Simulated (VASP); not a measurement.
A run of VASP 6.6.1:

INCAR

```
PREC = Accurate ; ENCUT = 520
EDIFF = 1E-6 ; ISMEAR = -1
SIGMA = 0.01 ; LREAL = F
LASPH = T ; NELM = 120
ALGO = Normal ; ISIF = 2
LWAVE = F ; LCHARG = T
GGA = CA ; LELF = T
LVHAR = T ; NBANDS = 99
NELECT = 162.0 ; GGA_COMPAT = F
```

The input KPOINTS:

```
Automatic mesh
0
Gamma
  1 1 1
  0.25 0.25 0.25
```

The input POSCAR:

```
Hf7SiO15
1.0
   -3.6047748000      3.6047748000      5.2647067900
    3.6047748000     -3.6047748000      5.2647067900
    3.6047748000      3.6047748000     -5.2647067900
Hf Si O
7 1 15
Direct
   -0.0099390300      0.0035745300      0.4832384900
   -0.0510561600      0.4950518600     -0.0494261600
    0.4768116300      0.0007444100     -0.0272150100
    0.0219734900      0.0042760300      0.0056813000
    0.0219145500      0.5128830500      0.5142635700
    0.5059946800      0.0043093100      0.5045772800
    0.5060001300      0.4980992800     -0.0016933300
    0.4753730400      0.4966437700      0.4753922200
    0.1205513500      0.3545152900      0.7646628800
    0.1204898000      0.8526028500      0.2626745500
    0.5307965700      0.7761238600      0.6272134900
    0.4321240000      0.1512368100      0.7775539100
    0.5308176400      0.4002490300      0.2513507100
    0.8471521200      0.1254298300      0.2185098200
    0.9231119800      0.6552432300      0.7644955200
    0.1977609800      0.3860640500      0.3083210100
    0.1176126900      0.8980336700      0.7163258100
    0.5999087000      0.4128083100      0.6838255700
    0.6607086000      0.8468789300      0.3104954500
    0.3590126700      0.0416415400      0.1986283000
    0.3589661900      0.6570569300      0.8140007800
    0.8495534900      0.1528629800      0.8023866900
    0.8495611400      0.5438132400      0.1933673000
```

Potentials or basis: VASP PAW LDA potentials, release 64 (Hf_pv, Si, O).

The run is started by

```sh
$ cat potpaw_LDA.64/Hf_pv/POTCAR potpaw_LDA.64/Si/POTCAR potpaw_LDA.64/O/POTCAR > POTCAR
$ mpirun -np 1 vasp_std > vasp.out
```

Hardware: 1 thread of Intel Xeon 8481C, with other jobs on the host.

Problem. Estimate the wall time of this run.

Solution. Wall time 55 s on 1 thread of Intel Xeon 8481C (shared host), peak memory 0.33 GiB. Counts: scf iterations 16, k points 1.
